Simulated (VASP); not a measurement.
# WSe2 in VASP: further runs, part 2 of 2

VASP 6.6.1.

## Step 4: Single point, PBE+D3(BJ) (layers slid over each other)

File INCAR:

```
PREC     = Accurate       # precision mode
ENCUT    = 400            # plane-wave cutoff, eV
EDIFF    = 1E-6           # SCF threshold, eV
ISMEAR   = 0              # smearing method
SIGMA    = 0.05           # smearing width, eV
LREAL    = False          # projectors in reciprocal space
LASPH    = True           # aspherical terms in the spheres
NELM     = 120            # most SCF steps
ALGO     = Normal         # electronic algorithm
ISIF     = 2              # what is computed and relaxed
LWAVE    = False          # write WAVECAR
LCHARG   = False          # write CHGCAR
LDIPOL   = True         
IDIPOL   = 3            
DIPOL    = 0.5 0.5 0.388
GGA      = PE             # functional
IVDW     = 12             # dispersion correction
NBANDS   = 35             # bands
GGA_COMPAT= False        
NELMDL   = -8
```

File KPOINTS:

```
Automatic mesh
0
Gamma
  9 9 1
```

File POSCAR:

```
WSe2
1.0
    3.2857533156      0.0000000000      0.0000000000
   -1.6428766578      2.8455458419      0.0000000000
    0.0000000000      0.0000000000     24.2374187520
W Se
2 4
Direct
    0.0000000000      0.0000000000      0.2551573149
    1.3333333333      0.6666666667      0.5212215126
    0.3333333333      0.6666666667      0.3246512946
    0.3333333333      0.6666666667      0.1856633351
    1.0000000000      0.0000000000      0.5907154924
    1.0000000000      0.0000000000      0.4517275329
```

Potentials or basis: VASP PAW PBE potentials, release 64 (W_sv, Se).

Run with:

```sh
cat potpaw_PBE.64/W_sv/POTCAR potpaw_PBE.64/Se/POTCAR > POTCAR
mpirun -np 1 vasp_std > vasp.out
```

OUTCAR:

```text
PREC = Accurate
   ENCUT = 400
   EDIFF = 1E-6
   ISMEAR = 0
   LREAL = False
   LASPH = True
   NELM = 120
   ISIF = 2
   GGA = PE
   IVDW = 12
   NELMDL = -8
 IVDW          = 12

 ion  position               nearest neighbor table
   1  0.000  0.000  0.255-   3 2.54   3 2.54   3 2.54   4 2.54   4 2.54   4 2.54
   2  0.333  0.667  0.521-   6 2.54   6 2.54   6 2.54   5 2.54   5 2.54   5 2.54
   3  0.333  0.667  0.325-   1 2.54   1 2.54   1 2.54
   4  0.333  0.667  0.186-   1 2.54   1 2.54   1 2.54
   5  0.000  0.000  0.591-   2 2.54   2 2.54   2 2.54
   6  0.000  0.000  0.452-   2 2.54   2 2.54   2 2.54

  LATTYP: Found a hexagonal cell.
 ALAT       =     3.2857533156
 C/A-ratio  =     7.3765180840

  Lattice vectors:

 A1 = (   3.2857533156,   0.0000000000,   0.0000000000)
 A2 = (  -1.6428766578,   2.8455458419,   0.0000000000)
 A3 = (   0.0000000000,   0.0000000000,  24.2374187520)

Analysis of symmetry for initial positions (statically):
=====================================================================
 Subroutine PRICEL returns:
 Original cell was already a primitive cell.

 Routine SETGRP: Setting up the symmetry group for a
 hexagonal supercell.

 Subroutine GETGRP returns: Found 12 space group operations
 (whereof  6 operations were pure point group operations)
 out of a pool of 24 trial point group operations.

The static configuration has the point symmetry C_3v.
 The point group associated with its full space group is D_3d.

Analysis of symmetry for dynamics (positions and initial velocities):
=====================================================================
 Subroutine PRICEL returns:
 Original cell was already a primitive cell.

 Routine SETGRP: Setting up the symmetry group for a
 hexagonal supercell.

 Subroutine GETGRP returns: Found 12 space group operations
 (whereof  6 operations were pure point group operations)
 out of a pool of 24 trial point group operations.

The dynamic configuration has the point symmetry C_3v.
 The point group associated with its full space group is D_3d.

[... 122 lines left out ...]
   LEPSILON=     F    determine dielectric tensor
   LRPA    =     F    only Hartree local field effects (RPA)
 non-spin polarized calculation
 Gauss-broadening in eV      SIGMA  =   0.05
  energy-cutoff  :      400.00
  volume of cell :      226.61
 maximum number of plane-waves:      4183
 NGX is ok and might be reduce to    24
   NGX = 11   NGY = 11   NGZ = 79

 dipolmoment           0.000000      0.000000      0.000058 electrons x Angstroem

 number of electron      51.9999993 magnetization

 dipolmoment           0.000000      0.000000     -0.000002 electrons x Angstroem

 Free energy of the ion-electron system (eV)
  ---------------------------------------------------
  ext. energy  EPLUGINS =         0.00000000
  ---------------------------------------------------
  free energy    TOTEN  =       -43.16860900 eV

  energy without entropy =      -43.16860900  energy(sigma->0) =      -43.16860900

 E-fermi :   1.2304     XC(G=0):  -6.2027

 val. band max:        0.9725611679   @ k =   0.0000   0.0000   0.0000
 cond. band min:       2.3743800602   @ k =   0.2222   0.1111   0.0000
 fundamental gap:      1.4018188923
 Fermi energy:         1.2304042384

 k-point     1 :       0.0000    0.0000    0.0000
  band No.  band energies     occupation
      1     -73.1815      2.00000
      2     -73.1815      2.00000
      3     -37.4258      2.00000
      4     -37.4258      2.00000
      5     -37.2932      2.00000
      6     -37.2932      2.00000
[... 445 lines left out ...]
     34       5.7244      0.00000
     35       6.8760      0.00000

------------------------ aborting loop because EDIFF is reached ----------------------------------------

 vacuum level on the upper side and lower side of the slab       (xc-potential included)        -0.149        -0.149

 Edisp (eV)   -2.40891

 E8    (eV) :    -1.1074

  FORCE on cell =-STRESS in cart. coord.  units (eV):
  Direction    XX          YY          ZZ          XY          YZ          ZX
  --------------------------------------------------------------------------------------
  -------------------------------------------------------------------------------------
  Total      -0.05134    -0.05134     0.04740     0.00000    -0.00000    -0.00000
  in kB      -0.36295    -0.36295     0.33513     0.00000    -0.00000    -0.00000
  external pressure =       -0.13 kB  Pullay stress =        0.00 kB

 VOLUME and BASIS-vectors are now :
 -----------------------------------------------------------------------------
  energy-cutoff  :      400.00
  volume of cell :      226.61
      direct lattice vectors                 reciprocal lattice vectors
     3.285753316  0.000000000  0.000000000     0.304344211  0.175713212  0.000000000
    -1.642876658  2.845545842  0.000000000     0.000000000  0.351426424  0.000000000
     0.000000000  0.000000000 24.237418752     0.000000000  0.000000000  0.041258519

 POSITION                                       TOTAL-FORCE (eV/Angst)
 -----------------------------------------------------------------------------------
      0.00000      0.00000      6.18435         0.000000      0.000000      0.014290
     -0.00000      1.89703     12.63306        -0.000000     -0.000000     -0.014290
     -0.00000      1.89703      7.86871        -0.000000      0.000000      0.047083
     -0.00000      1.89703      4.50000         0.000000     -0.000000     -0.036754
      0.00000      0.00000     14.31742        -0.000000      0.000000      0.036754
      0.00000      0.00000     10.94871         0.000000     -0.000000     -0.047083
 -----------------------------------------------------------------------------------
    total drift:                                0.000000      0.000000     -0.000051

  FREE ENERGIE OF THE ION-ELECTRON SYSTEM (eV)
  ---------------------------------------------------
  free  energy   TOTEN  =       -45.5775150846 eV

  energy  without entropy=      -45.5775150846  energy(sigma->0) =      -45.57751508

 vacuum level on the upper side and lower side of the slab         5.811         5.811
```

OSZICAR:

```text
N       E                     dE             d eps       ncg     rms          rms(c)
DAV:   1     0.407412932006E+03    0.40741E+03   -0.24647E+04  1032   0.107E+03
DAV:   2    -0.173900282149E+02   -0.42480E+03   -0.41128E+03  1060   0.300E+02
DAV:   3    -0.443573779004E+02   -0.26967E+02   -0.26623E+02  1042   0.738E+01
[... 17 lines left out ...]
DAV:  21    -0.431685582826E+02   -0.38357E-04   -0.12455E-06   742   0.289E-03    0.263E-03
DAV:  22    -0.431685944634E+02   -0.36181E-04   -0.18423E-06   747   0.299E-03    0.131E-03
DAV:  23    -0.431686042579E+02   -0.97945E-05   -0.51542E-07   762   0.150E-03    0.696E-04
DAV:  24    -0.431686083590E+02   -0.41011E-05   -0.29501E-07   681   0.925E-04    0.372E-04
DAV:  25    -0.431686090011E+02   -0.64208E-06   -0.33306E-08   584   0.441E-04
   1 F= -.45577515E+02 E0= -.45577515E+02  d E =-.983155E-15
```

Wall time 1.7 min (1 thread of Intel Xeon 8481C, shared host); peak memory 0.31 GiB.

Results:

- Free energy: -45.5775 eV
- Largest force: 0.047 eV/Å
- Band gap on the k mesh: 1.40 eV (least direct gap 1.61 eV)
- Dispersion energy per atom: -0.401 eV

Forces in eV/Å, atoms in the order of the input:
```
W    0.000  0.000  0.014
W    0.000  0.000 -0.014
Se   0.000  0.000  0.047
Se   0.000  0.000 -0.037
Se   0.000  0.000  0.037
Se   0.000  0.000 -0.047
```

Levels at points of the mesh, in eV from the valence-band top:
| k point | band 23 | band 24 | band 25 | band 26 | band 27 | band 28 | band 29 | band 30 |
| --- | --- | --- | --- | --- | --- | --- | --- | --- |
| (0.00, 0.00, 0.00) | -1.28 | -1.28 | -0.70 | 0.00 | 2.83 | 2.83 | 2.87 | 2.87 |

Caveat: the cell differs from its parent crystal (layers slid over each other); spin-orbit coupling is left out, which moves the levels of the heavy elements.

## Step 5: Single point, PBE+D3(BJ) (layers slid over each other)

File INCAR:

```
  ALGO = Normal
  DIPOL = 0.5 0.5 0.407
  EDIFF = 1E-6
  ENCUT = 400
  GGA = PE
  GGA_COMPAT = F
  IDIPOL = 3
  ISIF = 2
  ISMEAR = 0
  IVDW = 12
  LASPH = T
  LCHARG = F
  LDIPOL = T
  LREAL = F
  LWAVE = F
  NBANDS = 35
  NELM = 120
  NELMDL = -8
  PREC = Accurate
  SIGMA = 0.05
```

File KPOINTS:

```
k-points
0
Gamma
  9 9 1
```

File POSCAR:

```
WSe2
1.0
    3.2857533156      0.0000000000      0.0000000000
   -1.6428766578      2.8455458419      0.0000000000
    0.0000000000      0.0000000000     24.2374187520
W Se
2 4
Direct
    0.0000000000      0.0000000000      0.2551573149
    1.0000000000      1.0000000000      0.5595919352
    0.3333333333      0.6666666667      0.3246512946
    0.3333333333      0.6666666667      0.1856633351
    0.6666666667      0.3333333333      0.6290859150
    0.6666666667      0.3333333333      0.4900979555
```

Potentials or basis: VASP PAW PBE potentials, release 64 (W_sv, Se).

Run with:

```sh
cat potpaw_PBE.64/W_sv/POTCAR potpaw_PBE.64/Se/POTCAR > POTCAR
mpirun -np 1 vasp_std > vasp.out
```

OUTCAR:

```text
EDIFF = 1E-6
   ENCUT = 400
   GGA = PE
   ISIF = 2
   ISMEAR = 0
   IVDW = 12
   LASPH = T
   LREAL = F
   NELM = 120
   NELMDL = -8
   PREC = Accurate
 IVDW          = 12

 ion  position               nearest neighbor table
   1  0.000  0.000  0.255-   3 2.54   3 2.54   3 2.54   4 2.54   4 2.54   4 2.54
   2  0.000  0.000  0.560-   6 2.54   6 2.54   6 2.54   5 2.54   5 2.54   5 2.54
   3  0.333  0.667  0.325-   1 2.54   1 2.54   1 2.54
   4  0.333  0.667  0.186-   1 2.54   1 2.54   1 2.54
   5  0.667  0.333  0.629-   2 2.54   2 2.54   2 2.54
   6  0.667  0.333  0.490-   2 2.54   2 2.54   2 2.54

  LATTYP: Found a hexagonal cell.
[... 660 lines left out ...]
  Total      -0.00222    -0.00222    -0.38946    -0.00000     0.00000     0.00000
  in kB      -0.01569    -0.01569    -2.75349    -0.00000     0.00000     0.00000
  external pressure =       -0.93 kB  Pullay stress =        0.00 kB

 VOLUME and BASIS-vectors are now :
 -----------------------------------------------------------------------------
  energy-cutoff  :      400.00
  volume of cell :      226.61
      direct lattice vectors                 reciprocal lattice vectors
     3.285753316  0.000000000  0.000000000     0.304344211  0.175713212  0.000000000
    -1.642876658  2.845545842  0.000000000     0.000000000  0.351426424  0.000000000
     0.000000000  0.000000000 24.237418752     0.000000000  0.000000000  0.041258519

 POSITION                                       TOTAL-FORCE (eV/Angst)
 -----------------------------------------------------------------------------------
      0.00000      0.00000      6.18435         0.000000      0.000000      0.033847
      0.00000      0.00000     13.56306        -0.000000      0.000000     -0.033847
     -0.00000      1.89703      7.86871        -0.000000     -0.000000      0.135702
     -0.00000      1.89703      4.50000         0.000000     -0.000000     -0.045341
      1.64288      0.94852     15.24742        -0.000000      0.000000      0.045341
      1.64288      0.94852     11.87871        -0.000000      0.000000     -0.135702
 -----------------------------------------------------------------------------------
    total drift:                                0.000000     -0.000000     -0.000127

  FREE ENERGIE OF THE ION-ELECTRON SYSTEM (eV)
  ---------------------------------------------------
  free  energy   TOTEN  =       -45.4608628487 eV

  energy  without entropy=      -45.4608628487  energy(sigma->0) =      -45.46086285

 vacuum level on the upper side and lower side of the slab         5.800         5.801
```

OSZICAR:

```text
N       E                     dE             d eps       ncg     rms          rms(c)
DAV:   1     0.407454964350E+03    0.40745E+03   -0.24589E+04  1008   0.107E+03
DAV:   2    -0.171409709496E+02   -0.42460E+03   -0.41128E+03  1056   0.299E+02
DAV:   3    -0.444246503807E+02   -0.27284E+02   -0.26954E+02  1048   0.738E+01
[... 16 lines left out ...]
DAV:  20    -0.432214198519E+02   -0.46698E-04   -0.22644E-06   780   0.546E-03    0.583E-03
DAV:  21    -0.432214777835E+02   -0.57932E-04   -0.25528E-06   781   0.457E-03    0.264E-03
DAV:  22    -0.432214915472E+02   -0.13764E-04   -0.77574E-07   755   0.235E-03    0.644E-04
DAV:  23    -0.432214953269E+02   -0.37798E-05   -0.13215E-07   622   0.129E-03    0.529E-04
DAV:  24    -0.432214961537E+02   -0.82671E-06   -0.45965E-08   543   0.641E-04
   1 F= -.45460863E+02 E0= -.45460863E+02  d E =-.175841E-19
```

stdout:

```text
POSCAR found type information on POSCAR W Se
 POSCAR found :  2 types and       6 ions
 scaLAPACK will be used
 LDA part: xc-table for (Slater+PW92), standard interpolation
 POSCAR, INCAR and KPOINTS ok, starting setup
 FFT: planning ... GRIDC
 FFT: planning ... GRID_SOFT
 FFT: planning ... GRID
 WAVECAR not read
 entering main loop
```

Run time: 2 min. Hardware: 1 thread of Intel Xeon 8481C, shared host; peak memory 0.31 GiB.

Results:

| Item | Value |
| --- | --- |
| Free energy | -45.4609 eV |
| Largest force | 0.136 eV/Å |
| Band gap on the k mesh | 1.61 eV (least direct gap 1.67 eV) |
| Dispersion energy per atom | -0.373 eV |

Forces in eV/Å, atoms in the order of the input:
```
W    0.000  0.000  0.034
W    0.000  0.000 -0.034
Se   0.000  0.000  0.136
Se   0.000  0.000 -0.045
Se   0.000  0.000  0.045
Se   0.000  0.000 -0.136
```

Caveat: the cell differs from its parent crystal (layers slid over each other); spin-orbit coupling is left out, which moves the levels of the heavy elements.

## Step 6: The runs side by side

| cell | gap on the mesh (eV) | largest force (eV/Å) |
| --- | --- | --- |
| as given, atomic positions A | 1.42 | 0.05 |
| as given, atomic positions B | 1.54 | 0.15 |
| as given, atomic positions C | 1.40 | 0.05 |
| as given, atomic positions D | 1.61 | 0.14 |

Alike in all rows: task single point; level PBE+D3(BJ); potentials or basis VASP PAW PBE potentials, release 64 (W_sv, Se); no spin polarisation; k mesh 9 × 9 × 1; cutoff (eV) 400; smearing gaussian 0.05 eV.

Caveats: spin-orbit coupling is left out, which moves the levels of the heavy elements.

Absolute energies hang on the potentials; compare differences alone.
